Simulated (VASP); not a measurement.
# BSe (P6_3mc) in VASP: relaxation of cell and atoms with PBE

Aim: the relaxation of cell and atoms of BSe with PBE.

Program: VASP 6.6.1. These are calculated values, not measurements. Logs are shortened: lines on timing, memory, paths and dates and some standing lists are left out, and cuts for length are marked.

## Step 1: The cell of the first run

The structure is hexagonal, space group P6_3mc (No. 186). The conventional cell has a = 3.458 Å, b = 3.458 Å, c = 5.690 Å, α = 90.00°, β = 90.00°, γ = 120.00°. B (site symmetry 3m) has 4 Se at 2.12 Å within 2.8 Å. Within 2.8 Å of Se (site symmetry 3m) lie 4 B at 2.12 Å.

## Step 2: Relaxation of cell and atoms, PBE

The input, INCAR:

```
SYSTEM = BSe
PREC = Accurate ; ENCUT = 500
EDIFF = 1E-7 ; ISMEAR = 0
SIGMA = 0.1 ; LREAL = .FALSE.
LASPH = .TRUE. ; NELM = 120
ALGO = Normal ; ISIF = 3
LWAVE = .FALSE. ; LCHARG = .FALSE.
GGA = PE ; IBRION = 2
NSW = 90 ; EDIFFG = -0.04
GGA_COMPAT = .FALSE. ; NELMIN = 4
```

The input, KPOINTS:

```
Automatic mesh
0
G
  6 6 4
  0 0 0
```

The input, POSCAR:

```
BSe
1.0
    3.4582328200      0.0000000000      0.0000000000
   -1.7291164100      2.9949174800      0.0000000000
    0.0000000000      0.0000000000      5.6898782600
B Se
2 2
Direct
    0.3333333300      0.6666666700      0.3731349300
    0.6666666700      0.3333333300      0.8731349300
    0.3333333300      0.6666666700      0.0000000000
    0.6666666700      0.3333333300      0.5000000000
```

Potentials or basis: VASP PAW PBE potentials, release 64 (B, Se).

Started as:

```
> cat potpaw_PBE.64/B/POTCAR potpaw_PBE.64/Se/POTCAR > POTCAR
> mpirun -np 1 vasp_std > vasp.out
```

OUTCAR:

```text
SYSTEM = BSe
   PREC = Accurate
   ENCUT = 500
   EDIFF = 1E-7
   ISMEAR = 0
   LREAL = .FALSE.
   LASPH = .TRUE.
   NELM = 120
   ISIF = 3
   GGA = PE
   IBRION = 2
   NSW = 90
   EDIFFG = -0.04
   NELMIN = 4

 ion  position               nearest neighbor table
   1  0.333  0.667  0.373-   4 2.12   4 2.12   3 2.12   4 2.12
   2  0.667  0.333  0.873-   3 2.12   3 2.12   4 2.12   3 2.12
   3  0.333  0.667  0.000-   2 2.12   2 2.12   1 2.12   2 2.12
   4  0.667  0.333  0.500-   1 2.12   1 2.12   2 2.12   1 2.12

  LATTYP: Found a hexagonal cell.
 ALAT       =     3.4582328200
 C/A-ratio  =     1.6453138225

  Lattice vectors:

 A1 = (   3.4582328200,   0.0000000000,   0.0000000000)
 A2 = (  -1.7291164100,   2.9949174800,   0.0000000000)
 A3 = (   0.0000000000,   0.0000000000,   5.6898782600)

Analysis of symmetry for initial positions (statically):
=====================================================================
 Subroutine PRICEL returns:
 Original cell was already a primitive cell.

 Routine SETGRP: Setting up the symmetry group for a
 hexagonal supercell.

 Subroutine GETGRP returns: Found 12 space group operations
 (whereof  6 operations were pure point group operations)
 out of a pool of 24 trial point group operations.

The static configuration has the point symmetry C_3v.
 The point group associated with its full space group is C_6v.

Analysis of symmetry for dynamics (positions and initial velocities):
=====================================================================
 Subroutine PRICEL returns:
 Original cell was already a primitive cell.

 Routine SETGRP: Setting up the symmetry group for a
 hexagonal supercell.

 Subroutine GETGRP returns: Found 12 space group operations
 (whereof  6 operations were pure point group operations)
 out of a pool of 24 trial point group operations.

The dynamic configuration has the point symmetry C_3v.
 The point group associated with its full space group is C_6v.

 Subroutine INISYM returns: Found 12 space group operations
 (whereof  6 operations are pure point group operations),
 and found     1 'primitive' translations

----------------------------------------------------------------------------------------

                                     Primitive cell

  volume of cell :      58.9308

  direct lattice vectors                    reciprocal lattice vectors
     3.458232820  0.000000000  0.000000000     0.289165031  0.166949508  0.000000000
    -1.729116410  2.994917480  0.000000000     0.000000000  0.333899016  0.000000000
     0.000000000  0.000000000  5.689878260     0.000000000  0.000000000  0.175750685

  length of vectors
     3.458232820  3.458232825  5.689878260     0.333899017  0.333899016  0.175750685

  position of ions in fractional coordinates (direct lattice)
     0.333333330  0.666666670  0.373134930
     0.666666670  0.333333330  0.873134930
     0.333333330  0.666666670  0.000000000
     0.666666670  0.333333330  0.500000000

  ion indices of the primitive-cell ions
   primitive index   ion index
                 1           1
                 2           2
                 3           3
                 4           4

----------------------------------------------------------------------------------------

 KPOINTS: Automatic mesh

Automatic generation of k-mesh.
 Grid dimensions read from file:
 generate k-points for:    6    6    4

 Generating k-lattice:

  Cartesian coordinates                     Fractional coordinates (reciprocal lattice)
     0.048194172  0.027824918  0.000000000     0.166666667 -0.000000000  0.000000000
     0.000000000  0.055649836  0.000000000     0.000000000  0.166666667  0.000000000
     0.000000000  0.000000000  0.043937671     0.000000000  0.000000000  0.250000000

  Length of vectors
     0.055649836  0.055649836  0.043937671

  Shift w.r.t. Gamma in fractional coordinates (k-lattice)
     0.000000000  0.000000000  0.000000000

 Subroutine IBZKPT returns following result:
 ===========================================

 Found     21 irreducible k-points:

 Following reciprocal coordinates:
            Coordinates               Weight
  0.000000  0.000000  0.000000      1.000000
  0.166667 -0.000000  0.000000      6.000000
  0.333333  0.000000  0.000000      6.000000
  0.500000 -0.000000  0.000000      3.000000
  0.166667  0.166667  0.000000      6.000000
  0.333333  0.166667  0.000000     12.000000
[... 13 lines left out ...]
  0.333333  0.166667  0.500000     12.000000
  0.333333  0.333333  0.500000      2.000000
   k-points           NKPTS =     21   k-points in BZ     NKDIM =     21   number of bands    NBANDS=     13
   number of dos      NEDOS =    301   number of ions     NIONS =      4
   total plane-waves  NPLWV =  32928
   dimension x,y,z NGX =    28 NGY =   28 NGZ =   42
   dimension x,y,z NGXF=    56 NGYF=   56 NGZF=   84
   ions per type =               2   2
   NGX,Y,Z   is equivalent  to a cutoff of  13.46, 13.46, 12.27 a.u.
   NGXF,Y,Z  is equivalent  to a cutoff of  26.92, 26.92, 24.54 a.u.
 SYSTEM =  BSe
   PREC   = accura    normal or accurate (medium, high low for compatibility)
   ISTART =      0    job   : 0-new  1-cont  2-samecut
   ICHARG =      2    charge: 1-file 2-atom 10-const
   ISPIN  =      1    spin polarized calculation?
   LNONCOLLINEAR =      F non collinear calculations
   LSORBIT =      F    spin-orbit coupling
   LASPH  =      T    aspherical Exc in radial PAW
   ENCUT  =  500.0 eV  36.75 Ry    6.06 a.u.   6.31  6.31 10.37*2*pi/ulx,y,z
   NELM   =    120;   NELMIN=  4; NELMDL= -5     # of ELM steps
   EDIFF  = 0.1E-06   stopping-criterion for ELM
   LREAL  =      F    real-space projection
   EDIFFG = -.4E-01   stopping-criterion for IOM
   NSW    =     90    number of steps for IOM
   IBRION =      2    ionic relax: 0-MD 1-quasi-New 2-CG
   NFREE  =      1    steps in history (QN), initial steepest desc. (CG)
   ISIF   =      3    stress and relaxation
   ISYM   =      2    0-nonsym 1-usesym 2-fastsym
   POTIM  = 0.5000    time-step for ionic-motion
   TEBEG  =    0.0;   TEEND  =   0.0 temperature during run
   PSTRESS=    0.0 pullay stress
   NELECT =      18.0000    total number of electrons
   NUPDOWN=      -1.0000    fix difference up-down
   EMIN   =  10.00;   EMAX   =-10.00  energy-range for DOS
   EFERMI =   0.00;   METHOD = LEGACY
   ISMEAR =     0;   SIGMA  =   0.10  broadening in eV -4-tet -1-fermi 0-gaus
   EFERMI_NEDOS =   21; number of points for ismear=-14 and -15
   IALGO  =     38    algorithm
   IMIX   =      4    mixing-type and parameters
     AMIX     =   0.40;   BMIX     =  1.00
     AMIX_MAG =   1.60;   BMIX_MAG =  1.00
  volume/ion in A,a.u.               =      14.73        99.42
  Fermi-wavevector in a.u.,A,eV,Ry     =   1.102516  2.083454 16.538452  1.215542
  Thomas-Fermi vector in A             =   2.238960
   LORBIT       =      0    0 simple, 1 ext, 2 COOP (PROOUT), +10 PAW based schemes
   GGA     = PE    functional components
   LHFCALC =     F    Hartree Fock is set to
   AEXX    =    0.0000 exact exchange contribution
   IVDW    =     0    specifies the selected vdW correction
   LEPSILON=     F    determine dielectric tensor
   LRPA    =     F    only Hartree local field effects (RPA)
 conjugate gradient relaxation of ions
 non-spin polarized calculation
 Gauss-broadening in eV      SIGMA  =   0.10
  energy-cutoff  :      500.00
  volume of cell :       58.93
 maximum number of plane-waves:      1521
 NGX is ok and might be reduce to    28

--------------------------------------- Ionic step        1  -------------------------------------------

 number of electron      18.0000001 magnetization

 Free energy of the ion-electron system (eV)
  ---------------------------------------------------
  ext. energy  EPLUGINS =         0.00000000
  ---------------------------------------------------
  free energy    TOTEN  =       -16.90935975 eV

  energy without entropy =      -16.89188887  energy(sigma->0) =      -16.90062431

------------------------ aborting loop because EDIFF is reached ----------------------------------------

  FORCE on cell =-STRESS in cart. coord.  units (eV):
  Direction    XX          YY          ZZ          XY          YZ          ZX
  --------------------------------------------------------------------------------------
  -------------------------------------------------------------------------------------
  Total        1.4715272      1.4715272      2.7310026      0.0000000     -0.0000000      0.0000000
  in kB       40.0070755     40.0070757     74.2490034      0.0000000     -0.0000000      0.0000000
  external PRESSURE =      51.4210515 kB  Pullay stress =       0.0000000 kB
[... 95 lines left out ...]
  FREE ENERGIE OF THE ION-ELECTRON SYSTEM (eV)
  ---------------------------------------------------
  free  energy   TOTEN  =       -16.9867241023 eV

  energy  without entropy=      -16.9720769205  energy(sigma->0) =      -16.97940051

 E-fermi :   5.8548     XC(G=0): -10.0813

 val. band max:        5.8419874884   @ k =   0.3333   0.3333   0.2500
 cond. band min:       5.9082744168   @ k =   0.3333   0.0000   0.5000
 fundamental gap:      0.0662869284
 Fermi energy:         5.8548380982

 k-point     1 :       0.0000    0.0000    0.0000
  band No.  band energies     occupation
      1     -11.8609      2.00000
      2     -11.2777      2.00000
      3      -3.2151      2.00000
      4       1.2280      2.00000
      5       3.1622      2.00000
      6       3.1622      2.00000
      7       3.6227      2.00000
      8       3.6227      2.00000
      9       3.6296      2.00000
     10       8.0216      0.00000
     11       8.3010      0.00000
     12       8.3010      0.00000
     13       8.5357      0.00000
[... 305 lines left out ...]
 k-point    21 :       0.3333    0.3333    0.5000
  band No.  band energies     occupation
      1      -8.7923      2.00000
      2      -8.7923      2.00000
      3      -3.8543      2.00000
      4      -3.8543      2.00000
      5      -1.8586      2.00000
      6      -1.8586      2.00000
      7       1.1792      2.00000
      8       1.1792      2.00000
      9       5.3598      2.00000
     10       5.3598      2.00000
     11       7.9925      0.00000
     12       7.9925      0.00000
     13      12.1650      0.00000

 E-fermi :   5.6156     XC(G=0):  -9.9680

 val. band max:        5.5779769933   @ k =   0.3333   0.3333   0.2500
 cond. band min:       5.6883054887   @ k =   0.3333   0.0000   0.5000
 fundamental gap:      0.1103284954
 Fermi energy:         5.6155715067

 k-point     1 :       0.0000    0.0000    0.0000
  band No.  band energies     occupation
      1     -11.9696      2.00000
      2     -11.4282      2.00000
      3      -3.2127      2.00000
      4       1.0276      2.00000
      5       2.8408      2.00000
      6       2.8408      2.00000
      7       3.2592      2.00000
      8       3.2592      2.00000
      9       3.5676      2.00000
     10       7.5707      0.00000
     11       8.0406      0.00000
     12       8.0406      0.00000
     13       8.0496      0.00000
[... 305 lines left out ...]
 k-point    21 :       0.3333    0.3333    0.5000
  band No.  band energies     occupation
      1      -9.0183      2.00000
      2      -9.0183      2.00000
      3      -4.0421      2.00000
      4      -4.0421      2.00000
      5      -2.0378      2.00000
      6      -2.0378      2.00000
      7       1.0751      2.00000
      8       1.0751      2.00000
      9       5.1316      2.00000
     10       5.1316      2.00000
     11       7.8871      0.00000
     12       7.8871      0.00000
     13      11.8902      0.00000

[... ionic steps 4 to 18 ...]

--------------------------------------- Ionic step       19  -------------------------------------------

 number of electron      17.9999998 magnetization

------------------------ aborting loop because EDIFF is reached ----------------------------------------

  FORCE on cell =-STRESS in cart. coord.  units (eV):
  Direction    XX          YY          ZZ          XY          YZ          ZX
  --------------------------------------------------------------------------------------
  -------------------------------------------------------------------------------------
  Total       -0.1804339     -0.1804339      0.3739658      0.0000000      0.0000000      0.0000000
  in kB       -4.3440963     -4.3440963      9.0035392      0.0000000      0.0000000      0.0000000
  external PRESSURE =       0.1051155 kB  Pullay stress =       0.0000000 kB
[... 61 lines left out ...]
  energy  without entropy=      -17.5932784803  energy(sigma->0) =      -17.59522743

--------------------------------------- Ionic step       21  -------------------------------------------

 number of electron      17.9999998 magnetization

 Free energy of the ion-electron system (eV)
  ---------------------------------------------------
  ext. energy  EPLUGINS =         0.00000000
  ---------------------------------------------------
  free energy    TOTEN  =       -17.59796112 eV

  energy without entropy =      -17.59457854  energy(sigma->0) =      -17.59626983

 E-fermi :   5.1817     XC(G=0):  -9.7702

 val. band max:        5.0969693137   @ k =   0.3333   0.3333   0.2500
 cond. band min:       5.2870780239   @ k =   0.5000  -0.0000   0.2500
 fundamental gap:      0.1901087101
 Fermi energy:         5.1816502675

 k-point     1 :       0.0000    0.0000    0.0000
  band No.  band energies     occupation
      1     -12.1844      2.00000
      2     -11.7277      2.00000
      3      -3.2170      2.00000
      4       0.5860      2.00000
      5       2.3372      2.00000
      6       2.3372      2.00000
      7       2.6775      2.00000
      8       2.6775      2.00000
      9       3.4411      2.00000
     10       6.8880      0.00000
     11       7.3023      0.00000
     12       7.6312      0.00000
     13       7.6312      0.00000
[... 349 lines left out ...]
  FREE ENERGIE OF THE ION-ELECTRON SYSTEM (eV)
  ---------------------------------------------------
  free  energy   TOTEN  =       -17.5979611169 eV

  energy  without entropy=      -17.5945785385  energy(sigma->0) =      -17.59626983

 reached required accuracy - stopping structural energy minimisation
```

Wall time 5.9 min (1 thread of Intel Xeon 8481C, shared host); peak memory 0.19 GiB.

What came out:

* Free energy: -17.5980 eV
* Relaxed volume: 16.71 Å³/atom
* Relaxed cell: a = 3.268 Å, b = 3.268 Å, c = 7.226 Å, α = 90.00°, β = 90.00°, γ = 120.00°
* Space group after relaxing (to 0.1 Å): P6_3mc (No. 186)
* Energy gained by relaxing: 172.2 meV/atom
* Ionic steps: 21
* Pressure after relaxing: 0.0 GPa
* Band gap on the k mesh: zero (bands 9 and 10 overlap by 2.33 eV)

The path:
```
step  energy change (eV)  largest force (eV/Å)  pressure (GPa)  volume (Å³)
   1              0.0000                0.2571            5.14        58.93
   2             -0.0769                0.1653           -0.58        63.05
   3             -0.0774                0.1466           -0.96        63.46
   4             -0.1216                0.0514           -1.26        63.63
   5             -0.1689                0.0630           -1.52        63.78
   6             -0.2868                0.4889           -1.32        63.98
   7             -0.1655                1.6753           -1.08        63.93
   8             -0.3148                0.7584           -0.93        64.02
   9             -0.3171                0.9123           -1.03        64.03
  10             -0.3271                0.9817           -1.00        64.02
  11             -0.3370                1.1610           -0.79        63.98
  12             -0.3668                1.1251           -0.51        63.90
  13             -0.4549                1.0649            0.63        63.64
  14             -0.5846                0.6328            2.60        63.09
  15             -0.5042                0.4736            9.62        61.89
  16             -0.6162                0.3160            4.37        62.73
  17             -0.6608                0.1913            2.56        64.20
  18             -0.6866                0.0207           -0.14        66.70
  19             -0.6867                0.0079            0.01        66.55
  20             -0.6878                0.0042            0.00        66.66
  21             -0.6886                0.0008           -0.02        66.83
```

Final structure:
```
B Se
1.0
     3.26792    0.00000    0.00000
    -1.63396    2.83011    0.00000
     0.00000    0.00000    7.22562
B Se
2 2
Cartesian
  0.0000 1.8867 2.7256
  1.6340 0.9434 6.3384
  0.0000 1.8867 7.1961
  1.6340 0.9434 3.5833
```

Levels at points of the mesh, in eV from the Fermi level:
| k point | band 5 | band 6 | band 7 | band 8 | band 9 | band 10 | band 11 | band 12 | band 13 |
| --- | --- | --- | --- | --- | --- | --- | --- | --- | --- |
| (0.00, 0.00, 0.00) | -2.84 | -2.84 | -2.50 | -2.50 | -1.74 | 1.71 | 2.12 | 2.45 | 2.45 |
| (0.50, 0.00, 0.00) | -5.65 | -4.98 | -4.59 | -4.21 | -0.88 | 0.68 | 0.93 | 1.54 | 2.66 |
| (0.00, 0.00, 0.50) | -2.68 | -2.68 | -2.68 | -2.68 | 1.52 | 1.52 | 2.19 | 2.19 | 2.79 |
| (0.50, 0.00, 0.50) | -4.79 | -4.79 | -4.77 | -4.77 | -0.81 | -0.81 | 1.20 | 1.20 | 5.16 |

Caveat: a cell axis changed by over 15 % at a fixed basis, so the end point is rough.

The gap in the log of VASP goes by the Fermi energy; the results here count the filled bands.